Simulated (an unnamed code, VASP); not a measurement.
**One calculation of LiS3, two programs**

Contents of INCAR:

```
SYSTEM = LiS3
ALGO = Normal
EDIFF = 1E-6
EDIFFG = -0.04
ENCUT = 600
GGA = PE
IBRION = 2
ISIF = 3
ISMEAR = 0
LASPH = .True.
LCHARG = .False.
LREAL = .False.
LWAVE = .False.
NELM = 60
NSW = 90
PREC = Accurate
SIGMA = 0.1
```

File KPOINTS:

```
k-points
0
Gamma
  4 4 4
  0 0 0
```

POSCAR

```
LiS3
1.0
   -2.7086933800      2.7086933800      2.7086933800
    2.7086933800     -2.7086933800      2.7086933800
    2.7086933800      2.7086933800     -2.7086933800
Li S
1 3
Direct
    0.0000000000      0.0000000000      0.0000000000
    0.0000000000      0.5000000000      0.5000000000
    0.5000000000      0.0000000000      0.5000000000
    0.5000000000      0.5000000000      0.0000000000
```

Input for the unnamed code:

```yaml
crystal:
  lattice:
    - [-2.70869338, 2.70869338, 2.70869338]
    - [2.70869338, -2.70869338, 2.70869338]
    - [2.70869338, 2.70869338, -2.70869338]
  atoms:
    - { symbol: Li, position: [0.0, 0.0, 0.0] }
    - { symbol: S, position: [0.0, 0.5, 0.5] }
    - { symbol: S, position: [0.5, 0.0, 0.5] }
    - { symbol: S, position: [0.5, 0.5, 0.0] }
basis:
  ecutwfc: 420
kpoints:
  mp_grid: { grid: [4, 4, 4] }
hamiltonian:
  xc: pbe
scf:
  occupations: { method: gaussian, width: 0.1 }
  lower_state_search: "off"
output:
  forces: true
  stress: true
  eigenvalues: true
relax:
  adjacent_minimum: "off"
  f_tol: 0.04
  max_steps: 70
  cell: { stress_tol: 0.4 }
```

Alike in both runs: task relaxation of cell and atoms; functional PBE; k mesh 4 × 4 × 4; occupations gaussian, width 0.1 eV; no spin polarisation.

|  | VASP | unnamed code |
| --- | --- | --- |
| version | VASP 6.6.1 | unnamed code |
| potentials or method | VASP PAW PBE potentials, release 64 (Li_sv, S), cutoff 600 eV | scalar-relativistic, plane waves, PAW |
| valence electrons in the cell | 21 | 21 |

```csv
,VASP,unnamed code,unnamed code less VASP
"gap on the k mesh at the Fermi level, each at its own relaxed structure (eV)",none,none,-
relaxed volume (Å³/atom),15.97,15.95,-0.018
relaxed cell length with the largest relative difference (Å),4.362,4.360,-0.0016
```

A gap of «none» marks a metal or a gap that the smearing closes.

The k mesh is coarse, so the values compare programs but aren't converged. Noted on VASP's run: the cutoff is short for stress, so the pressure is rough; the volume moved by over 15 %.

How long it took:

- unnamed code: 3.7 s of wall time on 1 thread of an Arm Neoverse V2, started by `dft run input.yaml --threads 1 --pin off --max-ram 2560MiB --backend cpu --events-out ev --progress --plain --runs-dir out`.

Each run was timed once on a shared host, so it is rough. The unnamed code's time covers its whole relaxation, of 5 steps. The unnamed code was a development build.
